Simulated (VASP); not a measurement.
Write the native input for VASP 6.6.1 that does the following.

```yaml
Task: single point
Functional: PBE
Potentials_or_basis: VASP PAW PBE potentials, release 64 (K_sv, Re, Se)
Cutoff: 520 eV
k_mesh: 8 × 8 × 8
Occupations: fermi-dirac, width 0.05 eV
Spin: no spin polarisation
Dipole_correction: no
Further_INCAR_settings: ALGO = Normal; EDIFF = 1e-07; NBANDS = 22
```

The structure of KReSe2 lies in POSCAR:

```
KReSe2
1.0
    2.0162236792      1.1640672847      7.3196613362
   -2.0162236792      1.1640672847      7.3196613362
    0.0000000000     -2.3281345695      7.3196613362
K Re Se
1 1 2
Direct
    0.5000000000      0.5000000000      0.5000000000
    0.0000000000      0.0000000000      0.0000000000
    0.2667000000      0.2667000000      0.2667000000
    0.7333000000      0.7333000000      0.7333000000
```

The input as run:

INCAR

```
SYSTEM = KReSe2
PREC = Accurate ; ENCUT = 520
EDIFF = 1E-7 ; ISMEAR = -1
SIGMA = 0.05 ; LREAL = .False.
LASPH = .True. ; NELM = 80
ALGO = Normal ; ISIF = 2
LWAVE = .False. ; LCHARG = .False.
GGA = PE ; NBANDS = 22
```

KPOINTS

```
Automatic mesh
0
Gamma
  8 8 8
  0 0 0
```

Potentials or basis: VASP PAW PBE potentials, release 64 (K_sv, Re, Se).

Launch:

```sh
$ cat potpaw_PBE.64/K_sv/POTCAR potpaw_PBE.64/Re/POTCAR potpaw_PBE.64/Se/POTCAR > POTCAR
$ mpirun -np 1 vasp_std > vasp.out
```

It gave:

```
Pressure               : -8.5 GPa
Largest force          : 2.107 eV/Å
Band gap on the k mesh : zero (bands 14 and 15 overlap by 0.52 eV)
```

Caveat: the cell stands under tension; spin-orbit coupling is left out, which moves the levels of the heavy elements; forces of over 1 eV/Å act on the atoms, so gaps and moduli don't describe the material at rest.

Run time: 17 min on 1 thread of Intel Xeon 8259CL, on a shared host, peak memory 0.58 GiB.
